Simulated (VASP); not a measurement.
# Sc2GeTe2 (P4/mmm) in VASP: a series of runs, part 2 of 3

VASP 6.6.1.

**3. Single point, PBE**

This run uses another cell than the first one, of 42.31 Å³/atom.

Input file INCAR:

```
SYSTEM = Sc2GeTe2
PREC = Accurate ; ENCUT = 520
EDIFF = 1E-7 ; ISMEAR = 0
SIGMA = 0.1 ; LREAL = .FALSE.
LASPH = .TRUE. ; NELM = 100
ALGO = Normal ; ISIF = 2
LWAVE = .FALSE. ; LCHARG = .FALSE.
GGA = PE ; NBANDS = 32
```

Input file KPOINTS:

```
Automatic mesh
0
G
  4 4 2
  0 0 0
```

Input file POSCAR:

```
Sc2GeTe2
1.0
    5.0510343445      0.0000000000      0.0000000000
    0.0000000000      5.0510343445      0.0000000000
    0.0000000000      0.0000000000      8.2918034016
Sc Ge Te
2 1 2
Direct
    0.0000000000      0.0000000000      0.1872461716
    0.0000000000      0.0000000000      0.8127538284
    0.0000000000      0.0000000000      0.5000000000
    0.0000000000      0.5000000000      0.0000000000
    0.5000000000      0.0000000000      0.0000000000
```

Potentials or basis: VASP PAW PBE potentials, release 64 (Sc_sv, Ge_d, Te).

On the command line:

```bash
> cat potpaw_PBE.64/Sc_sv/POTCAR potpaw_PBE.64/Ge_d/POTCAR potpaw_PBE.64/Te/POTCAR > POTCAR
> mpirun -np 1 vasp_std > vasp.out
```

OUTCAR:

```text
SYSTEM = Sc2GeTe2
   PREC = Accurate
   ENCUT = 520
   EDIFF = 1E-7
   ISMEAR = 0
   LREAL = .FALSE.
   LASPH = .TRUE.
   NELM = 100
   ISIF = 2
   GGA = PE

 ion  position               nearest neighbor table
   1  0.000  0.000  0.187-   3 2.59   4 2.96   5 2.96   4 2.96   5 2.96   2 3.11
   2  0.000  0.000  0.813-   3 2.59   4 2.96   5 2.96   4 2.96   5 2.96   1 3.11
   3  0.000  0.000  0.500-   1 2.59   2 2.59
   4  0.000  0.500  0.000-   1 2.96   2 2.96   1 2.96   2 2.96   5 3.57   5 3.57   5 3.57   5 3.57

   5  0.500  0.000  0.000-   1 2.96   2 2.96   1 2.96   2 2.96   4 3.57   4 3.57   4 3.57   4 3.57

  LATTYP: Found a simple tetragonal cell.
 ALAT       =     5.0510343445
 C/A-ratio  =     1.6416050330

  Lattice vectors:

 A1 = (   5.0510343445,   0.0000000000,   0.0000000000)
 A2 = (   0.0000000000,   5.0510343445,   0.0000000000)
 A3 = (   0.0000000000,   0.0000000000,   8.2918034016)

Analysis of symmetry for initial positions (statically):
=====================================================================
 Subroutine PRICEL returns:
 Original cell was already a primitive cell.

 Routine SETGRP: Setting up the symmetry group for a
 simple tetragonal supercell.

 Subroutine GETGRP returns: Found 16 space group operations
 (whereof 16 operations were pure point group operations)
 out of a pool of 16 trial point group operations.

The static configuration has the point symmetry D_4h.

Analysis of symmetry for dynamics (positions and initial velocities):
=====================================================================
 Subroutine PRICEL returns:
 Original cell was already a primitive cell.

 Routine SETGRP: Setting up the symmetry group for a
 simple tetragonal supercell.

 Subroutine GETGRP returns: Found 16 space group operations
 (whereof 16 operations were pure point group operations)
 out of a pool of 16 trial point group operations.

The dynamic configuration has the point symmetry D_4h.

 Subroutine INISYM returns: Found 16 space group operations
 (whereof 16 operations are pure point group operations),
 and found     1 'primitive' translations

----------------------------------------------------------------------------------------

                                     Primitive cell

  volume of cell :     211.5483

  direct lattice vectors                    reciprocal lattice vectors
     5.051034344  0.000000000  0.000000000     0.197979252  0.000000000  0.000000000
     0.000000000  5.051034344  0.000000000     0.000000000  0.197979252  0.000000000
     0.000000000  0.000000000  8.291803402     0.000000000  0.000000000  0.120601026

  length of vectors
     5.051034344  5.051034344  8.291803402     0.197979252  0.197979252  0.120601026

  position of ions in fractional coordinates (direct lattice)
     0.000000000  0.000000000  0.187246172
     0.000000000  0.000000000  0.812753828
     0.000000000  0.000000000  0.500000000
     0.000000000  0.500000000  0.000000000
     0.500000000  0.000000000  0.000000000

  ion indices of the primitive-cell ions
   primitive index   ion index
                 1           1
                 2           2
[... 31 lines left out ...]
            Coordinates               Weight
  0.000000  0.000000  0.000000      1.000000
  0.250000  0.000000  0.000000      4.000000
  0.500000  0.000000  0.000000      2.000000
  0.250000  0.250000  0.000000      4.000000
  0.500000  0.250000  0.000000      4.000000
  0.500000  0.500000  0.000000      1.000000
  0.000000  0.000000  0.500000      1.000000
  0.250000  0.000000  0.500000      4.000000
  0.500000  0.000000  0.500000      2.000000
  0.250000  0.250000  0.500000      4.000000
  0.500000  0.250000  0.500000      4.000000
  0.500000  0.500000  0.500000      1.000000
   k-points           NKPTS =     12   k-points in BZ     NKDIM =     12   number of bands    NBANDS=     32
   number of dos      NEDOS =    301   number of ions     NIONS =      5
   total plane-waves  NPLWV = 102400
   dimension x,y,z NGX =    40 NGY =   40 NGZ =   64
   dimension x,y,z NGXF=    80 NGYF=   80 NGZF=  128
   ions per type =               2   1   2
   NGX,Y,Z   is equivalent  to a cutoff of  13.17, 13.17, 12.83 a.u.
   NGXF,Y,Z  is equivalent  to a cutoff of  26.33, 26.33, 25.66 a.u.
 SYSTEM =  Sc2GeTe2
   PREC   = accura    normal or accurate (medium, high low for compatibility)
   ISTART =      0    job   : 0-new  1-cont  2-samecut
   ICHARG =      2    charge: 1-file 2-atom 10-const
   ISPIN  =      1    spin polarized calculation?
   LNONCOLLINEAR =      F non collinear calculations
   LSORBIT =      F    spin-orbit coupling
   LASPH  =      T    aspherical Exc in radial PAW
   ENCUT  =  520.0 eV  38.22 Ry    6.18 a.u.   9.39  9.39 15.42*2*pi/ulx,y,z
   NELM   =    100;   NELMIN=  2; NELMDL= -5     # of ELM steps
   EDIFF  = 0.1E-06   stopping-criterion for ELM
   LREAL  =      F    real-space projection
   EDIFFG = 0.1E-05   stopping-criterion for IOM
   NSW    =      0    number of steps for IOM
   IBRION =     -1    ionic relax: 0-MD 1-quasi-New 2-CG
   NFREE  =      0    steps in history (QN), initial steepest desc. (CG)
   ISIF   =      2    stress and relaxation
   ISYM   =      2    0-nonsym 1-usesym 2-fastsym
   POTIM  = 0.5000    time-step for ionic-motion
   TEBEG  =    0.0;   TEEND  =   0.0 temperature during run
   PSTRESS=    0.0 pullay stress
   NELECT =      48.0000    total number of electrons
   NUPDOWN=      -1.0000    fix difference up-down
   EMIN   =  10.00;   EMAX   =-10.00  energy-range for DOS
   EFERMI =   0.00;   METHOD = LEGACY
   ISMEAR =     0;   SIGMA  =   0.10  broadening in eV -4-tet -1-fermi 0-gaus
   EFERMI_NEDOS =   21; number of points for ismear=-14 and -15
   IALGO  =     38    algorithm
   IMIX   =      4    mixing-type and parameters
     AMIX     =   0.40;   BMIX     =  1.00
     AMIX_MAG =   1.60;   BMIX_MAG =  1.00
  volume/ion in A,a.u.               =      42.31       285.52
  Fermi-wavevector in a.u.,A,eV,Ry     =   0.998509  1.886909 13.565287  0.997020
  Thomas-Fermi vector in A             =   2.130737
   LORBIT       =      0    0 simple, 1 ext, 2 COOP (PROOUT), +10 PAW based schemes
   GGA     = PE    functional components
   LHFCALC =     F    Hartree Fock is set to
   AEXX    =    0.0000 exact exchange contribution
   IVDW    =     0    specifies the selected vdW correction
   LEPSILON=     F    determine dielectric tensor
   LRPA    =     F    only Hartree local field effects (RPA)
 non-spin polarized calculation
 Gauss-broadening in eV      SIGMA  =   0.10
  energy-cutoff  :      520.00
  volume of cell :      211.55
 maximum number of plane-waves:      5756
 NGX is ok and might be reduce to    40

 number of electron      47.9999998 magnetization

 Free energy of the ion-electron system (eV)
  ---------------------------------------------------
  ext. energy  EPLUGINS =         0.00000000
  ---------------------------------------------------
  free energy    TOTEN  =       -23.65018491 eV

  energy without entropy =      -23.61421244  energy(sigma->0) =      -23.63219867

 E-fermi :   1.8940     XC(G=0):  -7.3152

 val. band max:        1.8938613609   @ k =   0.5000   0.2500   0.5000
 cond. band min:       1.9034132461   @ k =   0.5000   0.2500   0.0000
 fundamental gap:      0.0095518852
 Fermi energy:         1.8939947676

 k-point     1 :       0.0000    0.0000    0.0000
  band No.  band energies     occupation
      1     -48.3126      2.00000
      2     -48.2938      2.00000
      3     -27.0490      2.00000
      4     -27.0490      2.00000
      5     -27.0248      2.00000
      6     -27.0248      2.00000
[... 409 lines left out ...]
     31       3.2991      0.00000
     32       3.6913      0.00000

------------------------ aborting loop because EDIFF is reached ----------------------------------------

  FORCE on cell =-STRESS in cart. coord.  units (eV):
  Direction    XX          YY          ZZ          XY          YZ          ZX
  --------------------------------------------------------------------------------------
  -------------------------------------------------------------------------------------
  Total        0.0472927      0.0472927      0.3473817      0.0000000      0.0000000     -0.0000000
  in kB        0.3581750      0.3581750      2.6309213      0.0000000      0.0000000     -0.0000000
  external PRESSURE =       1.1157571 kB  Pullay stress =       0.0000000 kB

 VOLUME and BASIS-vectors are now :
 -----------------------------------------------------------------------------
  energy-cutoff  :      520.00
  volume of cell :      211.55
      direct lattice vectors                 reciprocal lattice vectors
     5.051034344  0.000000000  0.000000000     0.197979252  0.000000000  0.000000000
     0.000000000  5.051034344  0.000000000     0.000000000  0.197979252  0.000000000
     0.000000000  0.000000000  8.291803402     0.000000000  0.000000000  0.120601026

 POSITION                                       TOTAL-FORCE (eV/Angst)
 -----------------------------------------------------------------------------------
      0.00000      0.00000      1.55261         0.000000      0.000000      0.033974
      0.00000      0.00000      6.73919         0.000000      0.000000     -0.033974
      0.00000      0.00000      4.14590         0.000000      0.000000      0.000000
      0.00000      2.52552      0.00000         0.000000      0.000000      0.000000
      2.52552      0.00000      0.00000         0.000000      0.000000      0.000000
 -----------------------------------------------------------------------------------
    total drift:                               -0.000000     -0.000000      0.000000

  FREE ENERGIE OF THE ION-ELECTRON SYSTEM (eV)
  ---------------------------------------------------
  free  energy   TOTEN  =       -23.6501849061 eV

  energy  without entropy=      -23.6142124401  energy(sigma->0) =      -23.63219867
```

OSZICAR:

```text
N       E                     dE             d eps       ncg     rms          rms(c)
DAV:   1     0.587588340267E+03    0.58759E+03   -0.20934E+04   888   0.180E+03
DAV:   2     0.485602301692E+02   -0.53903E+03   -0.52619E+03   776   0.619E+02
DAV:   3    -0.227532785927E+02   -0.71314E+02   -0.68401E+02  1240   0.194E+02
DAV:   4    -0.265368151904E+02   -0.37835E+01   -0.37503E+01  1120   0.438E+01
[... 10 lines left out ...]
DAV:  15    -0.236501799760E+02   -0.12838E-04   -0.25155E-05  1200   0.248E-02    0.656E-03
DAV:  16    -0.236501834726E+02   -0.34966E-05   -0.10329E-05  1032   0.194E-02    0.172E-03
DAV:  17    -0.236501846877E+02   -0.12152E-05   -0.25116E-06   800   0.570E-03    0.111E-03
DAV:  18    -0.236501848174E+02   -0.12968E-06   -0.32816E-07   792   0.310E-03    0.668E-04
DAV:  19    -0.236501849061E+02   -0.88692E-07   -0.16627E-07   808   0.284E-03
   1 F= -.23650185E+02 E0= -.23632199E+02  d E =-.359725E-01
```

Wall time 80 s (1 thread of Intel Xeon Platinum 8488C (Sapphire Rapids), shared host); peak memory 0.35 GiB.

Results:

- Free energy: -23.6502 eV
- Pressure: 0.1 GPa
- Largest force: 0.034 eV/Å
- Band gap on the k mesh: zero (bands 24 and 25 overlap by 0.27 eV)

Forces on the atoms (eV/Å):
```
Sc   0.000  0.000  0.034
Sc   0.000  0.000 -0.034
Ge   0.000  0.000  0.000
Te   0.000  0.000  0.000
Te   0.000  0.000  0.000
```

Levels at points of the mesh, in eV from the Fermi level:
```
           k point  band 21  band 22  band 23  band 24  band 25  band 26  band 27  band 28
(0.00, 0.00, 0.00)    -0.88    -0.48    -0.48    -0.24     0.62     0.62     0.75     1.34
(0.50, 0.00, 0.00)    -2.33    -1.92    -0.84    -0.81     0.49     0.53     1.08     1.14
(0.50, 0.50, 0.00)    -1.40    -0.91    -0.61    -0.61     0.73     0.80     1.07     1.11
(0.00, 0.00, 0.50)    -1.59    -0.39    -0.39     0.27     0.31     0.31     0.76     1.34
(0.50, 0.00, 0.50)    -2.33    -1.92    -1.05    -0.49     0.40     0.62     0.92     1.07
(0.50, 0.50, 0.50)    -1.40    -0.93    -0.33    -0.33     0.67     0.71     0.71     1.05
```

Caveat: the k points lie up to 0.38 Å⁻¹ apart; spin-orbit coupling is left out, which moves the levels of the heavy elements.

(Continued in part 3 of 3.)

The gap in the log of VASP goes by the Fermi energy; the results here count the filled bands.